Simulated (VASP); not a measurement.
Here is a VASP 6.6.1 calculation.

File POSCAR:

```
BN
1.0
    2.5040000000      0.0000000000      0.0000000000
   -1.2520000000      2.1685276111      0.0000000000
    0.0000000000      0.0000000000     10.0000000000
B N
1 1
Direct
    0.3333333333      0.6666666667      0.5000000000
    0.6666666667      0.3333333333      0.5000000000
```

File INCAR.step1:

```
SYSTEM = BN
  PREC = Accurate
  ENCUT = 500
  EDIFF = 1E-8
  ISMEAR = 0
  SIGMA = 0.01
  LREAL = .False.
  LASPH = .True.
  NELM = 100
  ALGO = Normal
  LWAVE = .True.
  LCHARG = .False.
  GGA = PE
```

File INCAR.step2:

```
SYSTEM = BN
  PREC = Accurate
  ENCUT = 500
  EDIFF = 1E-8
  ISMEAR = 0
  SIGMA = 0.01
  LREAL = .False.
  LASPH = .True.
  NELM = 1
  ALGO = Exact
  LWAVE = .True.
  LCHARG = .False.
  GGA = PE
  NBANDS = 183
  LOPTICS = .True.
  ISTART = 1
```

The input INCAR.step3:

```
SYSTEM = BN
  PREC = Accurate
  ENCUT = 500
  EDIFF = 1E-8
  ISMEAR = 0
  SIGMA = 0.01
  LREAL = .False.
  LASPH = .True.
  ALGO = EVGW0
  LWAVE = .False.
  LCHARG = .False.
  GGA = PE
  NELMGW = 1
  NBANDS = 183
  ENCUTGW = 86.7
  NOMEGA = 48
  PRECFOCK = Fast
  ISTART = 1
  NBANDSGW = 12
```

Contents of KPOINTS:

```
Automatic mesh
0
Gamma
  3 3 1
  0 0 0
```

Potentials or basis: VASP PAW PBE potentials, release 64 (B_GW, N_GW).

The run is started by

```console
$ cat potpaw_PBE.64/B_GW/POTCAR potpaw_PBE.64/N_GW/POTCAR > POTCAR
$ cp INCAR.step1 INCAR
$ mpirun -np 1 vasp_std > vasp.out
$ cp INCAR.step2 INCAR
$ mpirun -np 1 vasp_std > vasp.out
$ cp INCAR.step3 INCAR
$ mpirun -np 1 vasp_std > vasp.out
```

**Question.** What does it give for the quasiparticle gap?

**Answer.** 5.99 eV.

**Question.** What does it give for the least direct quasiparticle gap?

**Answer.** 7.50 eV.

**Question.** Predict the band gap on the k mesh, mean-field level.

**Answer.** 4.52 eV, indirect (least direct gap 4.66 eV).

Caveat: the k points lie up to 0.97 Å⁻¹ apart; bands, screening cutoff and mesh are small and nothing is extrapolated, so the quasiparticle values aren't converged.

The VASP run behind this (2 atoms in its input) needed 33 s of wall time on one MPI rank of AMD EPYC 7R43 (Zen 3). The host was shared with other jobs, which can slow a run.
